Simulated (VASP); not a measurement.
**Se: single point with PBEsol**

Se:

```
Se
1.0
    -1.51140    1.51140    4.97943
     1.51140   -1.51140    4.97943
     1.51140    1.51140   -4.97943
Se
2
Direct
  0.11518 0.11518 0.00000
  0.88482 0.88482 0.00000
```

```yaml
Program: VASP 6.6.1
Task: single point
Functional: PBEsol
Potentials_or_basis: VASP PAW PBE potentials, release 64 (Se)
Cutoff: 520 eV
k_mesh: 24 × 24 × 24
Occupations: gaussian, width 0.1 eV
Spin: no spin polarisation
Dipole_correction: no
Further_INCAR_settings: ALGO = Normal; EDIFF = 1e-07; NBANDS = 13
```

```yaml
Pressure: 0.2 GPa
Largest_force: 0.046 eV/Å
Band_gap_on_the_k_mesh: zero (bands 6 and 7 overlap by 4.60 eV)
```

Forces in eV/Å, atoms in the order of the input:
```
Se   0.000  0.000  0.046
Se   0.000  0.000 -0.046
```

Stress tensor (GPa, compression positive):
```
0.05 0.00 0.00
0.00 0.05 0.00
0.00 0.00 0.39
```

Levels at points of the mesh, in eV from the Fermi level:
```
           k point  band 4  band 5  band 6  band 7  band 8  band 9
(0.00, 0.00, 0.00)    0.23    0.23    1.59    1.59    3.71    6.41
(0.50, 0.00, 0.00)   -5.36   -2.92    0.92    1.66    3.00    7.06
(0.50, 0.50, 0.00)   -4.57   -3.45   -3.41   -1.91    2.69    3.40
(0.50, 0.50, 0.50)   -0.52   -0.33   -0.33    2.61    2.61    5.47
```

It took 13 min on 1 thread of Intel(R) Xeon(R) Platinum 8259CL CPU @ 2.50GHz (Skylake/Cascade Lake) (shared host), peak memory 0.66 GiB.

Caveat: this functional lacks dispersion, which holds the molecules together, so the pressure and a relaxed volume are unreliable; the PAW data sets were made with another functional, which shifts forces and pressure a little.
